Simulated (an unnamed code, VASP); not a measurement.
# MnS in VASP and in the unnamed code

```
CELL_PARAMETERS angstrom
0.00000 2.47346 2.47346
2.47346 0.00000 2.47346
2.47346 2.47346 0.00000
ATOMIC_POSITIONS crystal
Mn 0.00000 0.00000 0.00000
S 0.75000 0.75000 0.75000
```

Alike in both runs: task single point; functional PBE; k mesh 9 × 9 × 9; occupations gaussian, width 0.014 eV; collinear spin.

|  | VASP | unnamed code |
| --- | --- | --- |
| version | VASP 6.6.1 | unnamed code |
| potentials or method | VASP PAW PBE potentials, release 64 (Mn_sv, S) | unnamed-code PAW |
| plane-wave cutoff (eV) | 680 | 420 |
| valence electrons in the cell | 21 | 21 |

The unnamed code gave:

| Item | Value |
| --- | --- |
| gap on the k mesh at the Fermi level (eV) | none |
| pressure (GPa) | 2.9 |
| net moment per atom (μB) | 0.11 |
| size of the moment on the site where the two differ most (μB) | 0.19 |

Task: Estimate VASP's values.

Result: gap on the k mesh at the Fermi level (eV): none; pressure (GPa): 2.1; net moment per atom (μB): 0.52; size of the moment on the site where the two differ most (μB): 0.79.

The net moments are unlike, so the other rows may belong to different states. Site moments also hang on the region over which each program counts them. A gap of «none» marks a metal or a gap that the smearing closes.

Cost of the runs:

|  | VASP | unnamed code |
| --- | --- | --- |
| wall time | not given | 13 s |
| run on | 1 core | 2 threads |
| processor | Intel Xeon Platinum 8375C (Ice Lake) | Intel Xeon at 2.5 GHz (Skylake/Cascade Lake) |
| launch command | `mpirun -np 1 vasp_std > vasp.out` | `dft run input.yaml --threads 2 --pin off --max-ram 5632MiB --backend cpu --events-out ev --progress --plain --runs-dir out` |

Each run was timed once on a shared host, so it is rough. A time includes anything else that the run computed. The unnamed code was a development build. These times show the scale of the cost.
